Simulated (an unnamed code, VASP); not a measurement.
This is a calculation of CuO for VASP 6.6.1.

INCAR

```
PREC = Accurate ; ENCUT = 820
EDIFF = 1E-6 ; ISMEAR = -1
SIGMA = 0.05 ; LREAL = False
LASPH = True ; NELM = 120
ALGO = Normal ; ISIF = 2
LWAVE = False ; LCHARG = True
GGA = PS ; IVDW = 13
LELF = True ; LVHAR = True
NBANDS = 33 ; GGA_COMPAT = False
```

Contents of KPOINTS:

```
regular mesh
0
Gamma
  10 10 5
```

The input POSCAR:

```
CuO
1.0
    2.3418500000     -1.7113000000      0.0000000000
    2.3418500000      1.7113000000      0.0000000000
   -0.8500274268      0.0000000000      5.0578693947
Cu O
2 2
Direct
    0.5000000000      0.0000000000      0.5000000000
    0.0000000000      0.5000000000      0.0000000000
    0.4184000000      0.5816000000      0.7500000000
    0.5816000000      0.4184000000      0.2500000000
```

Potentials or basis: VASP PAW PBE potentials, release 64 (Cu_sv_GW, O).

Launch:

```bash
$ cat potpaw_PBE.64/Cu_sv_GW/POTCAR potpaw_PBE.64/O/POTCAR > POTCAR
$ mpirun -np 1 vasp_std > vasp.out
```

Q: Translate it to the unnamed code. Potentials there: unnamed-code PAW.

A: As run (the cutoff follows the program's own potentials):

The input input.yaml:

```yaml
crystal:
  lattice:
    - [2.34185, -1.7113, 0.0]
    - [2.34185, 1.7113, 0.0]
    - [-0.8500274268, 0.0, 5.0578693947]
  atoms:
    - { symbol: Cu, position: [0.5, 0.0, 0.5] }
    - { symbol: Cu, position: [0.0, 0.5, 0.0] }
    - { symbol: O, position: [0.4184, 0.5816, 0.75] }
    - { symbol: O, position: [0.5816, 0.4184, 0.25] }
hamiltonian:
  xc: pbesol
  pseudopotentials: { kind: paw }
  dispersion: d4
kpoints:
  mp_grid: { grid: [10, 10, 5] }
scf:
  occupations: { method: fermi_dirac, width: 0.05 }
output:
  forces: true
  stress: true
  eigenvalues: true
```

Potentials or basis: unnamed-code PAW.

The run is started by

```console
$ dft run input.yaml --threads 2 --pin off --max-ram 5120MiB --backend cpu --events-out ev --progress --plain --runs-dir out
```

Both were run:

|  | VASP | unnamed code | unnamed code less VASP |
| --- | --- | --- | --- |
| gap on the k mesh at the Fermi level (eV) | none | none | - |
| pressure (GPa) | -6.0 | -5.3 | +0.75 |
| traceless stress, the component that is largest in VASP (GPa) | 2.42 | 2.47 | +0.046 |
| rms of the force components (eV/Å) | 0.144 | 0.147 | +0.0029 |

VASP's potentials were made for PBE, not for PBEsol. Atom by atom the forces differ by 0.003 eV/Å (rms over components). A gap of «none» marks a metal or a gap that the smearing closes.

Run times:

|  | VASP | unnamed code |
| --- | --- | --- |
| wall time | not given | 5 s |
| run on | 1 core | 2 threads |
| processor | Intel Xeon 6975P-C (Granite Rapids) | Arm Neoverse V1 |
| launch command | `mpirun -np 1 vasp_std > vasp.out` | `dft run input.yaml --threads 2 --pin off --max-ram 5120MiB --backend cpu --events-out ev --progress --plain --runs-dir out` |

Each time is that of a single run on a host shared with other jobs, which can slow it. A run may also have computed things that aren't shown. The unnamed code was a development build.
